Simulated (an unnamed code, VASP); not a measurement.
Given: the input of a run of the unnamed code on TaN.

Contents of input:

```
crystal:
  lattice:
    - [2.938, 0.0, 0.0]
    - [-1.469, 2.5443826363, 0.0]
    - [0.0, 0.0, 2.883]
  atoms:
    - { symbol: Ta, position: [0.0, 0.0, 0.5] }
    - { symbol: "N", position: [0.6666666667, 0.3333333333, 0.0] }
hamiltonian:
  xc: pbe0
  pseudopotentials: { kind: paw }
kpoints:
  mp_grid: { grid: [8, 8, 6] }
scf:
  occupations: { method: fermi_dirac, width: 0.05 }
output:
  forces: true
  stress: true
  eigenvalues: true
```

Q: Translate it to VASP 6.6.1. Potentials there: VASP PAW PBE potentials, release 64 (Ta_pv, N).

A: As run (the cutoff follows the program's own potentials):

File POSCAR:

```
TaN
1.0
    2.9380000000      0.0000000000      0.0000000000
   -1.4690000000      2.5443826363      0.0000000000
    0.0000000000      0.0000000000      2.8830000000
Ta N
1 1
Direct
    0.0000000000      0.0000000000      0.5000000000
    0.6666666667      0.3333333333      0.0000000000
```

INCAR.step1

```
SYSTEM = TaN
ALGO = Normal
EDIFF = 1E-5
ENCUT = 520
GGA = PE
ISIF = 2
ISMEAR = -1
LASPH = .TRUE.
LCHARG = .FALSE.
LREAL = .FALSE.
LWAVE = .TRUE.
NBANDS = 15
NELM = 100
PREC = Accurate
SIGMA = 0.05
```

File INCAR.step2:

```
SYSTEM = TaN
AEXX = 0.25
ALGO = Normal
EDIFF = 1E-6
ENCUT = 520
GGA = PE
ISIF = 2
ISMEAR = -1
ISTART = 1
LASPH = .TRUE.
LCHARG = .FALSE.
LHFCALC = .TRUE.
LREAL = .FALSE.
LWAVE = .FALSE.
NBANDS = 15
NELM = 100
PREC = Accurate
PRECFOCK = Normal
SIGMA = 0.05
```

The input KPOINTS:

```
k-points
0
G
  8 8 6
  0 0 0
```

Potentials or basis: VASP PAW PBE potentials, release 64 (Ta_pv, N).

Command:

```sh
$ cat potpaw_PBE.64/Ta_pv/POTCAR potpaw_PBE.64/N/POTCAR > POTCAR
$ cp INCAR.step1 INCAR
$ mpirun -np 1 vasp_std > vasp.out
$ cp INCAR.step2 INCAR
$ mpirun -np 1 vasp_std > vasp.out
```

Both were run:

|  | VASP | unnamed code | unnamed code less VASP |
| --- | --- | --- | --- |
| gap on the k mesh at the Fermi level (eV) | none | none | - |
| pressure (GPa) | -4.0 | -3.3 | +0.69 |
| traceless stress, the component that is largest in VASP (GPa) | -0.30 | -0.30 | -0.004 |

A gap of «none» marks a metal or a gap that the smearing closes. With one functional, cell and mesh, what is left measures potentials, basis and numerics. VASP's potentials hold 16 valence electrons a cell and the unnamed code's 18, so a difference there can come from the potentials and not from the codes.

The k mesh is coarse, so the values compare programs but aren't converged. Spin-orbit coupling is off throughout.

How long it took:

- unnamed code: 33 s of wall time on 1 NVIDIA H100 GPU, with 2 threads of an AMD EPYC 7R13 (Zen 3).

Each time is that of a single run on a host shared with other jobs, which can slow it. A time includes anything else that the run computed. The unnamed code was a development build. These times show the scale of the cost.
